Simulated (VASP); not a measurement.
# ScAl3 (P4mm) in VASP: single point with PBE

Aim: the single point of ScAl3 with PBE.

Program: VASP 6.6.1. These are calculated values, not measurements. Logs are shortened: lines on timing, memory, paths and dates and some standing lists are left out, and cuts for length are marked.

## (1) The cell of the first run

It takes space group P4mm (No. 99, tetragonal). Conventional cell: a = 4.105 Å, b = 4.105 Å, c = 15.316 Å, α = 90.00°, β = 90.00°, γ = 90.00°. Within 3.8 Å of Sc (site symmetry 4mm) lie 8 Al at 2.90 Å. Sc (site symmetry 4mm) has 12 Al at 2.90 Å within 3.8 Å. Within 3.8 Å of Sc (site symmetry 4mm) lie 12 Al at 2.90 Å. Al (site symmetry 2mm) has 6 Al at 2.90 Å and 2 Sc at 2.90 Å within 3.8 Å. Within 3.8 Å of Al (site symmetry 2mm) lie 8 Al at 2.90 Å and 4 Sc at 2.90 Å. Within 3.8 Å of Al (site symmetry 2mm) lie 4 Sc at 2.90 Å and 8 Al at 2.90 Å. Al (site symmetry 4mm) has 4 Sc at 2.90 Å and 4 Al at 2.90 Å within 3.8 Å. Within 3.8 Å of Al (site symmetry 4mm) lie 4 Sc at 2.90 Å and 8 Al at 2.90 Å.

## (2) Single point, PBE (the distance across one plane changed)

Input file INCAR:

```
SYSTEM = ScAl3
ALGO = Fast
EDIFF = 1E-6
ENCUT = 520
GGA = PE
ISIF = 2
ISMEAR = 0
LASPH = .TRUE.
LCHARG = .FALSE.
LREAL = .FALSE.
LWAVE = .FALSE.
NBANDS = 42
NELM = 80
PREC = Accurate
SIGMA = 0.15
```

Input file KPOINTS:

```
k-points
0
G
  11 11 4
  0 0 0
```

Input file POSCAR:

```
ScAl3
1.0
    0.0000000000     -4.1053305960      0.0000000000
    0.0000000000      0.0000000000     -4.1053305960
   15.3159917880      0.0000000000      0.0000000000
Sc Al
3 9
Direct
    1.0000000000      1.0000000000      0.7371023717
    1.0000000000      1.0000000000      0.2010181726
    1.0000000000      1.0000000000      0.4690602722
    0.0000000000      0.5000000000      0.0669971228
    0.0000000000      0.5000000000      0.3350392224
    0.0000000000      0.5000000000      0.6030813219
    0.5000000000      0.5000000000      0.7371023717
    0.5000000000      0.5000000000      0.2010181726
    0.5000000000      0.5000000000      0.4690602722
    0.5000000000      0.0000000000      0.0669971228
    0.5000000000      0.0000000000      0.3350392224
    0.5000000000      0.0000000000      0.6030813219
```

Potentials or basis: VASP PAW PBE potentials, release 64 (Sc_sv, Al).

Launch:

```bash
> cat potpaw_PBE.64/Sc_sv/POTCAR potpaw_PBE.64/Al/POTCAR > POTCAR
> mpirun -np 1 vasp_std > vasp.out
```

OUTCAR:

```text
SYSTEM = ScAl3
   EDIFF = 1E-6
   ENCUT = 520
   GGA = PE
   ISIF = 2
   ISMEAR = 0
   LASPH = .TRUE.
   LREAL = .FALSE.
   NELM = 80
   PREC = Accurate

 ion  position               nearest neighbor table
   1  0.000  0.000  0.737-   7 2.90   7 2.90   7 2.90   7 2.90   6 2.90  12 2.90  12 2.90   6 2.90

   2  0.000  0.000  0.201-   8 2.90   8 2.90   8 2.90   8 2.90   5 2.90  11 2.90  11 2.90   5 2.90
                             4 2.90  10 2.90  10 2.90   4 2.90
   3  0.000  0.000  0.469-   6 2.90  12 2.90   6 2.90  12 2.90   9 2.90   9 2.90   9 2.90   9 2.90
                             5 2.90  11 2.90  11 2.90   5 2.90
   4  0.000  0.500  0.067-  10 2.90  10 2.90  10 2.90  10 2.90   8 2.90   8 2.90   2 2.90   2 2.90
[... 13 lines left out ...]
  11  0.500  0.000  0.335-   5 2.90   5 2.90   5 2.90   5 2.90   9 2.90   3 2.90   8 2.90   9 2.90
                             2 2.90   3 2.90   2 2.90   8 2.90
  12  0.500  0.000  0.603-   3 2.90   9 2.90   9 2.90   3 2.90   6 2.90   6 2.90   6 2.90   6 2.90
                             1 2.90   7 2.90   7 2.90   1 2.90

  LATTYP: Found a simple tetragonal cell.
 ALAT       =     4.1053305960
 C/A-ratio  =     3.7307572265

  Lattice vectors:

 A1 = (   0.0000000000,  -4.1053305960,   0.0000000000)
 A2 = (   0.0000000000,   0.0000000000,  -4.1053305960)
 A3 = (  15.3159917880,   0.0000000000,   0.0000000000)

Analysis of symmetry for initial positions (statically):
=====================================================================
 Subroutine PRICEL returns:
 Original cell was already a primitive cell.

 Routine SETGRP: Setting up the symmetry group for a
 simple tetragonal supercell.

 Subroutine GETGRP returns: Found  8 space group operations
 (whereof  8 operations were pure point group operations)
 out of a pool of 16 trial point group operations.

The static configuration has the point symmetry C_4v.

Analysis of symmetry for dynamics (positions and initial velocities):
=====================================================================
 Subroutine PRICEL returns:
 Original cell was already a primitive cell.

 Routine SETGRP: Setting up the symmetry group for a
 simple tetragonal supercell.

 Subroutine GETGRP returns: Found  8 space group operations
 (whereof  8 operations were pure point group operations)
 out of a pool of 16 trial point group operations.

The dynamic configuration has the point symmetry C_4v.

 Subroutine INISYM returns: Found  8 space group operations
 (whereof  8 operations are pure point group operations),
 and found     1 'primitive' translations

----------------------------------------------------------------------------------------

                                     Primitive cell

  volume of cell :     258.1317

  direct lattice vectors                    reciprocal lattice vectors
     0.000000000 -4.105330596  0.000000000     0.000000000 -0.243585742  0.000000000
     0.000000000  0.000000000 -4.105330596     0.000000000  0.000000000 -0.243585742
    15.315991788  0.000000000  0.000000000     0.065291234  0.000000000  0.000000000

  length of vectors
     4.105330596  4.105330596 15.315991788     0.243585742  0.243585742  0.065291234

  position of ions in fractional coordinates (direct lattice)
     0.000000000  0.000000000  0.737102372
     0.000000000  0.000000000  0.201018173
     0.000000000  0.000000000  0.469060272
     0.000000000  0.500000000  0.066997123
     0.000000000  0.500000000  0.335039222
     0.000000000  0.500000000  0.603081322
     0.500000000  0.500000000  0.737102372
     0.500000000  0.500000000  0.201018173
     0.500000000  0.500000000  0.469060272
     0.500000000  0.000000000  0.066997123
     0.500000000  0.000000000  0.335039222
     0.500000000  0.000000000  0.603081322

  ion indices of the primitive-cell ions
   primitive index   ion index
                 1           1
                 2           2
                 3           3
                 4           4
                 5           5
                 6           6
                 7           7
                 8           8
                 9           9
                10          10
                11          11
                12          12

----------------------------------------------------------------------------------------

 KPOINTS: k-points

Automatic generation of k-mesh.
 Grid dimensions read from file:
 generate k-points for:   11   11    4

 Generating k-lattice:

  Cartesian coordinates                     Fractional coordinates (reciprocal lattice)
     0.000000000 -0.022144158  0.000000000     0.090909091  0.000000000  0.000000000
     0.000000000  0.000000000 -0.022144158     0.000000000  0.090909091  0.000000000
     0.016322808  0.000000000  0.000000000     0.000000000  0.000000000  0.250000000

  Length of vectors
     0.022144158  0.022144158  0.016322808

  Shift w.r.t. Gamma in fractional coordinates (k-lattice)
     0.000000000  0.000000000  0.000000000

 Subroutine IBZKPT returns following result:
 ===========================================

 Found     63 irreducible k-points:

 Following reciprocal coordinates:
            Coordinates               Weight
  0.000000  0.000000  0.000000      1.000000
  0.090909  0.000000  0.000000      4.000000
  0.181818  0.000000  0.000000      4.000000
  0.272727  0.000000  0.000000      4.000000
  0.363636  0.000000  0.000000      4.000000
  0.454545  0.000000  0.000000      4.000000
[... 16 lines left out ...]
  0.090909  0.000000  0.250000      8.000000
  0.181818  0.000000  0.250000      8.000000
 [... further k-points ...]
   k-points           NKPTS =     63   k-points in BZ     NKDIM =     63   number of bands    NBANDS=     42
   number of dos      NEDOS =    301   number of ions     NIONS =     12
   total plane-waves  NPLWV = 122880
   dimension x,y,z NGX =    32 NGY =   32 NGZ =  120
   dimension x,y,z NGXF=    64 NGYF=   64 NGZF=  240
   ions per type =               3   9
   NGX,Y,Z   is equivalent  to a cutoff of  12.96, 12.96, 13.03 a.u.
   NGXF,Y,Z  is equivalent  to a cutoff of  25.92, 25.92, 26.05 a.u.
 SYSTEM =  ScAl3
   PREC   = accura    normal or accurate (medium, high low for compatibility)
   ISTART =      0    job   : 0-new  1-cont  2-samecut
   ICHARG =      2    charge: 1-file 2-atom 10-const
   ISPIN  =      1    spin polarized calculation?
   LNONCOLLINEAR =      F non collinear calculations
   LSORBIT =      F    spin-orbit coupling
   LASPH  =      T    aspherical Exc in radial PAW
   ENCUT  =  520.0 eV  38.22 Ry    6.18 a.u.   7.63  7.63 28.48*2*pi/ulx,y,z
   NELM   =     80;   NELMIN=  2; NELMDL= -5     # of ELM steps
   EDIFF  = 0.1E-05   stopping-criterion for ELM
   LREAL  =      F    real-space projection
   EDIFFG = 0.1E-04   stopping-criterion for IOM
   NSW    =      0    number of steps for IOM
   IBRION =     -1    ionic relax: 0-MD 1-quasi-New 2-CG
   NFREE  =      0    steps in history (QN), initial steepest desc. (CG)
   ISIF   =      2    stress and relaxation
   ISYM   =      2    0-nonsym 1-usesym 2-fastsym
   POTIM  = 0.5000    time-step for ionic-motion
   TEBEG  =    0.0;   TEEND  =   0.0 temperature during run
   PSTRESS=    0.0 pullay stress
   NELECT =      60.0000    total number of electrons
   NUPDOWN=      -1.0000    fix difference up-down
   EMIN   =  10.00;   EMAX   =-10.00  energy-range for DOS
   EFERMI =   0.00;   METHOD = LEGACY
   ISMEAR =     0;   SIGMA  =   0.15  broadening in eV -4-tet -1-fermi 0-gaus
   EFERMI_NEDOS =   21; number of points for ismear=-14 and -15
   IALGO  =     68    algorithm
   IMIX   =      4    mixing-type and parameters
     AMIX     =   0.40;   BMIX     =  1.00
     AMIX_MAG =   1.60;   BMIX_MAG =  1.00
  volume/ion in A,a.u.               =      21.51       145.16
  Fermi-wavevector in a.u.,A,eV,Ry     =   1.006572  1.902145 13.785245  1.013187
  Thomas-Fermi vector in A             =   2.139323
   LORBIT       =      0    0 simple, 1 ext, 2 COOP (PROOUT), +10 PAW based schemes
   GGA     = PE    functional components
   LHFCALC =     F    Hartree Fock is set to
   AEXX    =    0.0000 exact exchange contribution
   IVDW    =     0    specifies the selected vdW correction
   LEPSILON=     F    determine dielectric tensor
   LRPA    =     F    only Hartree local field effects (RPA)
 non-spin polarized calculation
 RMM-DIIS sequential band-by-band and
 Gauss-broadening in eV      SIGMA  =   0.15
  energy-cutoff  :      520.00
  volume of cell :      258.13
 maximum number of plane-waves:      6980
 NGX is ok and might be reduce to    32

 number of electron      59.9999994 magnetization

 Free energy of the ion-electron system (eV)
  ---------------------------------------------------
  ext. energy  EPLUGINS =         0.00000000
  ---------------------------------------------------
  free energy    TOTEN  =       -55.13107129 eV

  energy without entropy =      -55.08360445  energy(sigma->0) =      -55.10733787

 E-fermi :   5.0012     XC(G=0):  -9.1796

 val. band max:        4.9967882632   @ k =   0.4545   0.4545   0.0000
 cond. band min:       5.0033204843   @ k =   0.4545   0.2727   0.2500
 fundamental gap:      0.0065322212
 Fermi energy:         5.0011834675

 k-point     1 :       0.0000    0.0000    0.0000
  band No.  band energies     occupation
      1     -44.6959      2.00000
      2     -44.0099      2.00000
      3     -43.9775      2.00000
      4     -23.5121      2.00000
      5     -23.2659      2.00000
      6     -23.2659      2.00000
[... 1069 lines left out ...]
     41       7.4124      0.00000
     42       7.6657      0.00000

 [... further k-points ...]

------------------------ aborting loop because EDIFF is reached ----------------------------------------

  FORCE on cell =-STRESS in cart. coord.  units (eV):
  Direction    XX          YY          ZZ          XY          YZ          ZX
  --------------------------------------------------------------------------------------
  -------------------------------------------------------------------------------------
  Total        0.8443519     -3.2106907     -3.2106907      0.0000000      0.0000000     -0.0000000
  in kB        5.2407404    -19.9281809    -19.9281809      0.0000000      0.0000000     -0.0000000
  external PRESSURE =     -11.5385405 kB  Pullay stress =       0.0000000 kB

 VOLUME and BASIS-vectors are now :
 -----------------------------------------------------------------------------
  energy-cutoff  :      520.00
  volume of cell :      258.13
      direct lattice vectors                 reciprocal lattice vectors
     0.000000000 -4.105330596  0.000000000     0.000000000 -0.243585742  0.000000000
     0.000000000  0.000000000 -4.105330596     0.000000000  0.000000000 -0.243585742
    15.315991788  0.000000000  0.000000000     0.065291234  0.000000000  0.000000000

 POSITION                                       TOTAL-FORCE (eV/Angst)
 -----------------------------------------------------------------------------------
     11.28945      0.00000      0.00000         0.168826     -0.000000     -0.000000
      3.07879      0.00000      0.00000         0.246954     -0.000000     -0.000000
      7.18412      0.00000      0.00000        -0.031216     -0.000000     -0.000000
      1.02613      0.00000     -2.05267        -0.190803     -0.000000     -0.000000
      5.13146      0.00000     -2.05267        -0.025544     -0.000000      0.000000
      9.23679      0.00000     -2.05267         0.213593     -0.000000      0.000000
     11.28945     -2.05267     -2.05267        -0.262099      0.000000      0.000000
      3.07879     -2.05267     -2.05267        -0.081621     -0.000000     -0.000000
      7.18412     -2.05267     -2.05267        -0.035336     -0.000000     -0.000000
      1.02613     -2.05267      0.00000        -0.190803     -0.000000     -0.000000
      5.13146     -2.05267      0.00000        -0.025544     -0.000000     -0.000000
      9.23679     -2.05267      0.00000         0.213593     -0.000000     -0.000000
 -----------------------------------------------------------------------------------
    total drift:                                0.002568      0.000000     -0.000000

  FREE ENERGIE OF THE ION-ELECTRON SYSTEM (eV)
  ---------------------------------------------------
  free  energy   TOTEN  =       -55.1310712919 eV

  energy  without entropy=      -55.0836044544  energy(sigma->0) =      -55.10733787
```

Wall time 9.9 min (1 thread of Intel Xeon 6975P-C (Granite Rapids), shared host); peak memory 0.69 GiB.

Results:

```yaml
Free_energy: -55.1311 eV
Pressure: -1.2 GPa
Largest_force: 0.262 eV/Å
Band_gap_on_the_k_mesh: zero (bands 30 and 31 overlap by 1.01 eV)
```

Forces on the atoms (eV/Å):
```
Sc   0.169  0.000  0.000
Sc   0.247  0.000  0.000
Sc  -0.031  0.000  0.000
Al  -0.191  0.000  0.000
Al  -0.026  0.000  0.000
Al   0.214  0.000  0.000
Al  -0.262  0.000  0.000
Al  -0.082  0.000  0.000
Al  -0.035  0.000  0.000
Al  -0.191  0.000  0.000
Al  -0.026  0.000  0.000
Al   0.214  0.000  0.000
```

Caveat: the cell differs from its parent crystal (the distance across one plane changed).
